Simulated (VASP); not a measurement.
# Al in VASP: single point with PBE

Aim: the single point of Al with PBE.

All numbers are computed with VASP 6.6.1; they aren't measurements. Logs are shortened: lines on timing, memory, paths and dates and some standing lists are left out, and cuts for length are marked.

## Step 1: The cell of the first run

The cell holds a sublattice, 1 atom: a = 4.603 Å, b = 4.603 Å, c = 4.603 Å, α = 90.00°, β = 90.00°, γ = 90.00°.

## Step 2: Single point, PBE

File INCAR:

```
SYSTEM = Al
  PREC = Accurate
  ENCUT = 400
  EDIFF = 1E-6
  ISMEAR = 0
  SIGMA = 0.1
  LREAL = .False.
  LASPH = .True.
  NELM = 120
  ALGO = Normal
  ISIF = 2
  LWAVE = .False.
  LCHARG = .False.
  GGA = PE
  NBANDS = 8
  GGA_COMPAT = .False.
```

File KPOINTS:

```
Automatic mesh
0
Gamma
  6 6 6
  0 0 0
```

File POSCAR:

```
Al
1.0
    4.6031444700      0.0000000000      0.0000000000
    0.0000000000      4.6031444700      0.0000000000
    0.0000000000      0.0000000000      4.6031444700
Al
1
Direct
    0.0000000000      0.0000000000      0.0000000000
```

Potentials or basis: VASP PAW PBE potentials, release 64 (Al).

The run is started by

```console
$ cat potpaw_PBE.64/Al/POTCAR > POTCAR
$ mpirun -np 1 vasp_std > vasp.out
```

OUTCAR:

```text
SYSTEM = Al
   PREC = Accurate
   ENCUT = 400
   EDIFF = 1E-6
   ISMEAR = 0
   LREAL = .False.
   LASPH = .True.
   NELM = 120
   ISIF = 2
   GGA = PE

 ion  position               nearest neighbor table
   1  0.000  0.000  0.000-

  LATTYP: Found a simple cubic cell.
 ALAT       =     4.6031444700

  Lattice vectors:

 A1 = (   4.6031444700,   0.0000000000,   0.0000000000)
 A2 = (   0.0000000000,   4.6031444700,   0.0000000000)
 A3 = (   0.0000000000,   0.0000000000,   4.6031444700)

Analysis of symmetry for initial positions (statically):
=====================================================================
 Subroutine PRICEL returns:
 Original cell was already a primitive cell.

 Routine SETGRP: Setting up the symmetry group for a
 simple cubic supercell.

 Subroutine GETGRP returns: Found 48 space group operations
[... 9 lines left out ...]

 Routine SETGRP: Setting up the symmetry group for a
 simple cubic supercell.

 Subroutine GETGRP returns: Found 48 space group operations
[... 11 lines left out ...]
                                     Primitive cell

  volume of cell :      97.5357

  direct lattice vectors                    reciprocal lattice vectors
     4.603144470  0.000000000  0.000000000     0.217242801  0.000000000  0.000000000
     0.000000000  4.603144470  0.000000000     0.000000000  0.217242801  0.000000000
     0.000000000  0.000000000  4.603144470     0.000000000  0.000000000  0.217242801

  length of vectors
     4.603144470  4.603144470  4.603144470     0.217242801  0.217242801  0.217242801

  position of ions in fractional coordinates (direct lattice)
     0.000000000  0.000000000  0.000000000

  ion indices of the primitive-cell ions
   primitive index   ion index
                 1           1

----------------------------------------------------------------------------------------

 KPOINTS: Automatic mesh

Automatic generation of k-mesh.
 Grid dimensions read from file:
 generate k-points for:    6    6    6

 Generating k-lattice:

  Cartesian coordinates                     Fractional coordinates (reciprocal lattice)
     0.036207134  0.000000000  0.000000000     0.166666667  0.000000000  0.000000000
     0.000000000  0.036207134  0.000000000     0.000000000  0.166666667  0.000000000
     0.000000000  0.000000000  0.036207134     0.000000000  0.000000000  0.166666667

  Length of vectors
     0.036207134  0.036207134  0.036207134

  Shift w.r.t. Gamma in fractional coordinates (k-lattice)
     0.000000000  0.000000000  0.000000000

 Subroutine IBZKPT returns following result:
 ===========================================

 Found     20 irreducible k-points:

 Following reciprocal coordinates:
            Coordinates               Weight
  0.000000  0.000000  0.000000      1.000000
  0.166667  0.000000  0.000000      6.000000
  0.333333  0.000000  0.000000      6.000000
  0.500000  0.000000  0.000000      3.000000
  0.166667  0.166667  0.000000     12.000000
  0.333333  0.166667  0.000000     24.000000
[... 12 lines left out ...]
  0.500000  0.500000  0.333333      6.000000
  0.500000  0.500000  0.500000      1.000000
   k-points           NKPTS =     20   k-points in BZ     NKDIM =     20   number of bands    NBANDS=      8
   number of dos      NEDOS =    301   number of ions     NIONS =      1
   total plane-waves  NPLWV =  27000
   dimension x,y,z NGX =    30 NGY =   30 NGZ =   30
   dimension x,y,z NGXF=    60 NGYF=   60 NGZF=   60
   ions per type =               1
   NGX,Y,Z   is equivalent  to a cutoff of  10.83, 10.83, 10.83 a.u.
   NGXF,Y,Z  is equivalent  to a cutoff of  21.67, 21.67, 21.67 a.u.
 SYSTEM =  Al
   PREC   = accura    normal or accurate (medium, high low for compatibility)
   ISTART =      0    job   : 0-new  1-cont  2-samecut
   ICHARG =      2    charge: 1-file 2-atom 10-const
   ISPIN  =      1    spin polarized calculation?
   LNONCOLLINEAR =      F non collinear calculations
   LSORBIT =      F    spin-orbit coupling
   LASPH  =      T    aspherical Exc in radial PAW
   ENCUT  =  400.0 eV  29.40 Ry    5.42 a.u.   7.51  7.51  7.51*2*pi/ulx,y,z
   NELM   =    120;   NELMIN=  2; NELMDL= -5     # of ELM steps
   EDIFF  = 0.1E-05   stopping-criterion for ELM
   LREAL  =      F    real-space projection
   EDIFFG = 0.1E-04   stopping-criterion for IOM
   NSW    =      0    number of steps for IOM
   IBRION =     -1    ionic relax: 0-MD 1-quasi-New 2-CG
   NFREE  =      0    steps in history (QN), initial steepest desc. (CG)
   ISIF   =      2    stress and relaxation
   ISYM   =      2    0-nonsym 1-usesym 2-fastsym
   POTIM  = 0.5000    time-step for ionic-motion
   TEBEG  =    0.0;   TEEND  =   0.0 temperature during run
   PSTRESS=    0.0 pullay stress
   NELECT =       3.0000    total number of electrons
   NUPDOWN=      -1.0000    fix difference up-down
   EMIN   =  10.00;   EMAX   =-10.00  energy-range for DOS
   EFERMI =   0.00;   METHOD = LEGACY
   ISMEAR =     0;   SIGMA  =   0.10  broadening in eV -4-tet -1-fermi 0-gaus
   EFERMI_NEDOS =   21; number of points for ismear=-14 and -15
   IALGO  =     38    algorithm
   IMIX   =      4    mixing-type and parameters
     AMIX     =   0.40;   BMIX     =  1.00
     AMIX_MAG =   1.60;   BMIX_MAG =  1.00
  volume/ion in A,a.u.               =      97.54       658.20
  Fermi-wavevector in a.u.,A,eV,Ry     =   0.512933  0.969303  3.579696  0.263100
  Thomas-Fermi vector in A             =   1.527159
   LORBIT       =      0    0 simple, 1 ext, 2 COOP (PROOUT), +10 PAW based schemes
   GGA     = PE    functional components
   LHFCALC =     F    Hartree Fock is set to
   AEXX    =    0.0000 exact exchange contribution
   IVDW    =     0    specifies the selected vdW correction
   LEPSILON=     F    determine dielectric tensor
   LRPA    =     F    only Hartree local field effects (RPA)
 non-spin polarized calculation
 Gauss-broadening in eV      SIGMA  =   0.10
  energy-cutoff  :      400.00
  volume of cell :       97.54
 maximum number of plane-waves:      1800
   NGX = 15   NGY = 15   NGZ = 15

 number of electron       3.0000000 magnetization

 Free energy of the ion-electron system (eV)
  ---------------------------------------------------
  ext. energy  EPLUGINS =         0.00000000
  ---------------------------------------------------
  free energy    TOTEN  =        -1.03327599 eV

  energy without entropy =       -1.01934149  energy(sigma->0) =       -1.02630874

 E-fermi :  -1.1868     XC(G=0):  -4.7670

 val. band max:       -1.2448160573   @ k =   0.5000   0.5000   0.0000
 cond. band min:      -1.1671602308   @ k =   0.3333   0.1667   0.1667
 fundamental gap:      0.0776558265
 Fermi energy:        -1.1868370191

 k-point     1 :       0.0000    0.0000    0.0000
  band No.  band energies     occupation
      1      -6.1876      2.00000
      2       0.6993      0.00000
      3       0.6993      0.00000
      4       0.6993      0.00000
      5       2.4422      0.00000
      6       3.6719      0.00000
      7       3.6719      0.00000
      8       8.5113      0.00000

 k-point     2 :       0.1667    0.0000    0.0000
  band No.  band energies     occupation
      1      -6.0834      2.00000
      2      -0.2508      0.00000
      3       0.7796      0.00000
      4       0.7796      0.00000
      5       2.8866      0.00000
      6       3.8135      0.00000
      7       4.6177      0.00000
      8       7.3047      0.00000

 k-point     3 :       0.3333    0.0000    0.0000
  band No.  band energies     occupation
      1      -5.8404      2.00000
      2      -1.4017      1.99763
      3       0.9591      0.00000
      4       0.9591      0.00000
      5       3.4673      0.00000
      6       4.1709      0.00000
      7       5.4719      0.00000
      8       6.1749      0.00000

 k-point     4 :       0.5000    0.0000    0.0000
  band No.  band energies     occupation
      1      -5.6939      2.00000
      2      -1.8732      2.00000
      3       1.0611      0.00000
      4       1.0611      0.00000
      5       3.9740      0.00000
      6       4.4178      0.00000
      7       4.9607      0.00000
      8       5.7431      0.00000

 k-point     5 :       0.1667    0.1667    0.0000
  band No.  band energies     occupation
      1      -5.9804      2.00000
      2      -0.2299      0.00000
      3      -0.0494      0.00000
      4       0.8581      0.00000
      5       3.3260      0.00000
      6       4.4257      0.00000
      7       4.9484      0.00000
      8       6.1801      0.00000

 k-point     6 :       0.3333    0.1667    0.0000
  band No.  band energies     occupation
      1      -5.7406      2.00000
      2      -1.2834      1.82812
      3       0.1148      0.00000
      4       1.0330      0.00000
      5       3.7480      0.00000
      6       4.3607      0.00000
      7       5.2858      0.00000
      8       6.3004      0.00000

 k-point     7 :       0.5000    0.1667    0.0000
  band No.  band energies     occupation
      1      -5.5964      2.00000
      2      -1.7483      2.00000
      3       0.2623      0.00000
      4       1.1320      0.00000
      5       3.7681      0.00000
      6       4.3180      0.00000
      7       5.3616      0.00000
      8       5.8814      0.00000
[... 89 lines left out ...]
 k-point    16 :       0.5000    0.5000    0.1667
  band No.  band energies     occupation
      1      -5.1467      2.00000
      2      -1.1358      0.47039
      3      -1.1358      0.47039
      4       0.6807      0.00000
      5       2.0908      0.00000
      6       4.8337      0.00000
      7       4.8337      0.00000
      8       6.1432      0.00000

 k-point    17 :       0.3333    0.3333    0.3333
  band No.  band energies     occupation
      1      -5.1926      2.00000
      2      -0.7067      0.00000
      3      -0.5687      0.00000
      4      -0.5687      0.00000
      5       3.2094      0.00000
      6       3.8822      0.00000
      7       3.8822      0.00000
      8       6.8349      0.00000

 k-point    18 :       0.5000    0.3333    0.3333
  band No.  band energies     occupation
      1      -5.0623      2.00000
      2      -1.0516      0.05582
      3      -0.4897      0.00000
      4      -0.4166      0.00000
      5       2.8917      0.00000
      6       3.3791      0.00000
      7       4.0041      0.00000
      8       6.1655      0.00000

 k-point    19 :       0.5000    0.5000    0.3333
  band No.  band energies     occupation
      1      -4.9357      2.00000
      2      -0.8786      0.00001
      3      -0.8786      0.00001
      4      -0.3052      0.00000
      5       2.5759      0.00000
      6       3.5196      0.00000
      7       3.5196      0.00000
      8       5.4298      0.00000

 k-point    20 :       0.5000    0.5000    0.5000
  band No.  band energies     occupation
      1      -4.8124      2.00000
      2      -0.7209      0.00000
      3      -0.7209      0.00000
      4      -0.7209      0.00000
      5       3.0049      0.00000
      6       3.0049      0.00000
      7       3.0049      0.00000
      8       4.6167      0.00000

------------------------ aborting loop because EDIFF is reached ----------------------------------------

  FORCE on cell =-STRESS in cart. coord.  units (eV):
  Direction    XX          YY          ZZ          XY          YZ          ZX
  --------------------------------------------------------------------------------------
  -------------------------------------------------------------------------------------
  Total       -1.1566448     -1.1566448     -1.1566448     -0.0000000     -0.0000000      0.0000000
  in kB      -18.9997009    -18.9997009    -18.9997009     -0.0000000     -0.0000000      0.0000000
  external PRESSURE =     -18.9997009 kB  Pullay stress =       0.0000000 kB

 VOLUME and BASIS-vectors are now :
 -----------------------------------------------------------------------------
  energy-cutoff  :      400.00
  volume of cell :       97.54
      direct lattice vectors                 reciprocal lattice vectors
     4.603144470  0.000000000  0.000000000     0.217242801  0.000000000  0.000000000
     0.000000000  4.603144470  0.000000000     0.000000000  0.217242801  0.000000000
     0.000000000  0.000000000  4.603144470     0.000000000  0.000000000  0.217242801

 POSITION                                       TOTAL-FORCE (eV/Angst)
 -----------------------------------------------------------------------------------
      0.00000      0.00000      0.00000         0.000000      0.000000      0.000000
 -----------------------------------------------------------------------------------
    total drift:                               -0.000000      0.000000     -0.000000

  FREE ENERGIE OF THE ION-ELECTRON SYSTEM (eV)
  ---------------------------------------------------
  free  energy   TOTEN  =        -1.0332759941 eV

  energy  without entropy=       -1.0193414909  energy(sigma->0) =       -1.02630874
```

It took 21 s on 1 thread of AMD EPYC 7R13, shared host; peak memory 0.12 GiB.

What came out:

| Item | Value |
| --- | --- |
| Free energy | -1.0333 eV |
| Pressure | -1.9 GPa |
